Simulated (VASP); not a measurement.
Crystal: Mg3CdSe4.

```
CELL_PARAMETERS angstrom
4.46666 0.00000 0.00000
0.00000 4.46666 0.00000
0.00000 0.00000 12.56527
ATOMIC_POSITIONS crystal
Mg 0.50000 0.50000 0.74759
Mg 0.00000 0.00000 0.50000
Mg 0.50000 0.50000 0.25241
Cd 0.00000 0.00000 0.00000
Se 0.00000 0.50000 0.62406
Se 0.50000 0.00000 0.37594
Se 0.00000 0.50000 0.12904
Se 0.50000 0.00000 0.87096
```

The cell was generated, and may not be a known phase.

* Program: VASP 6.6.1
* Task: relaxation of cell and atoms
* Functional: PBE
* Potentials or basis: VASP PAW PBE potentials, release 64 (Mg, Cd, Se)
* Cutoff: 600 eV
* k mesh: 3 × 3 × 1
* Occupations: gaussian, width 0.15 eV
* Spin: no spin polarisation

At the start: pressure -4.2 GPa; volume 31.34 Å³/atom.

Task: Where does the relaxation end?

Result: Over 8 steps the energy falls by 56.4 meV/atom and the volume is 27.62 Å³/atom (-11.8 %); space group P-4m2 (No. 115, to 0.1 Å) before and after.

Step by step:
| step | energy change (eV) | largest force (eV/Å) | pressure (GPa) | volume (Å³) |
| --- | --- | --- | --- | --- |
| 1 | 0.0000 | 0.2095 | -4.23 | 250.69 |
| 2 | -0.4282 | 0.2769 | 0.02 | 221.88 |
| 3 | -0.4282 | 0.2773 | 0.04 | 221.76 |
| 4 | -0.4363 | 0.1757 | 0.03 | 221.68 |
| 5 | -0.4437 | 0.1622 | 0.01 | 221.46 |
| 6 | -0.4478 | 0.0891 | -0.02 | 221.48 |
| 7 | -0.4497 | 0.0866 | -0.05 | 221.49 |
| 8 | -0.4508 | 0.0375 | 0.05 | 220.99 |

Final structure:
```xyz
8
Lattice="4.3345 0.0000 0.0000 0.0000 4.3345 0.0000 0.0000 0.0000 11.7626" Properties=species:S:1:pos:R:3 pbc="T T T"
Mg    2.1673    2.1673    8.7630
Mg    0.0000    0.0000    5.8813
Mg    2.1673    2.1673    2.9996
Cd    0.0000    0.0000   11.7626
Se    0.0000    2.1673    7.3278
Se    2.1673    0.0000    4.4348
Se    0.0000    2.1673    1.5805
Se    2.1673    0.0000   10.1821
```

Caveat: the k points lie up to 0.53 Å⁻¹ apart in the final cell; the relaxation stopped at a loose force limit of 0.08 eV/Å, so its end isn't a converged minimum.

Timing: the PBE cell relaxation behind this (8 atoms in its input) took 6.1 min of wall time on one MPI rank of Intel Xeon 8481C. The command was `mpirun -np 1 vasp_std > vasp.out`. The host was shared, so the time is rough.
